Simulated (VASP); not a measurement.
**Ba: single point with r2SCAN**

Ba:

```
CELL_PARAMETERS angstrom
0.00000 3.23266 3.23266
3.23266 0.00000 3.23266
3.23266 3.23266 0.00000
ATOMIC_POSITIONS crystal
Ba 0.00000 0.00000 0.00000
```

This isn't the form of Ba at room conditions, which is bcc.

- Program: VASP 6.6.1
- Task: single point
- Functional: r2SCAN
- Potentials or basis: VASP PAW PBE potentials, release 64 (Ba_sv)
- Cutoff: 520 eV
- k mesh: 7 × 7 × 7
- Occupations: fermi-dirac, width 0.1 eV
- Spin: no spin polarisation

```yaml
Pressure: 0.0 GPa
```

Levels at points of the mesh, in eV from the Fermi level:
| k point | band 2 | band 3 | band 4 | band 5 | band 6 | band 7 | band 8 | band 9 |
| --- | --- | --- | --- | --- | --- | --- | --- | --- |
| (0.00, 0.00, 0.00) | -14.65 | -14.65 | -14.65 | -2.91 | 1.95 | 1.95 | 1.95 | 3.46 |

It took 60 s on 1 thread of Intel(R) Xeon(R) Platinum 8259CL CPU @ 2.50GHz (Skylake/Cascade Lake), with other jobs on the host, peak memory 0.22 GiB.

Caveat: the PAW data sets were made with another functional, which shifts forces and pressure a little; spin-orbit coupling is left out, which moves the levels of the heavy elements.
